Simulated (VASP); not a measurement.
Crystal: BeH2.

```
Be H
1.0
     0.00000    1.97495    1.97495
     1.97495    0.00000    1.97495
     1.97495    1.97495    0.00000
Be H
1 2
Direct
  0.00000 0.00000 0.00000
  0.25000 0.25000 0.25000
  0.75000 0.75000 0.75000
```

Base run:

| Quantity | Value |
| --- | --- |
| Program | VASP 6.6.1 |
| Functional | r2SCAN |
| Potentials or basis | VASP PAW PBE potentials, release 64 (Be, H) |
| Cutoff | 520 eV |
| k mesh | 8 × 8 × 8 |
| Occupations | fermi-dirac, width 0.02 eV |
| Spin | no spin polarisation |

Its results: band gap on the k mesh zero (band 2 reaches 9.38 eV, above the bottom of band 3 at 4.57 eV); pressure -0.7 GPa.

The run is repeated on the same cell with these changes: functional from r2SCAN to PBE. What comes out?

Band gap on the k mesh zero (band 2 reaches 9.16 eV, above the bottom of band 3 at 4.36 eV); pressure 0.0 GPa.

Caveats: the PAW data sets were made with another functional, which shifts forces and pressure a little (some runs).

Wall-clock times with 3 atoms in the input: PBE single point, 5.1 s; r2SCAN single point, 18 s. They ran on one MPI rank of Intel Xeon 6975P-C. Launch command: `mpirun -np 1 vasp_std > vasp.out`. Each time covers all that its run computed. The hosts were shared with other jobs.
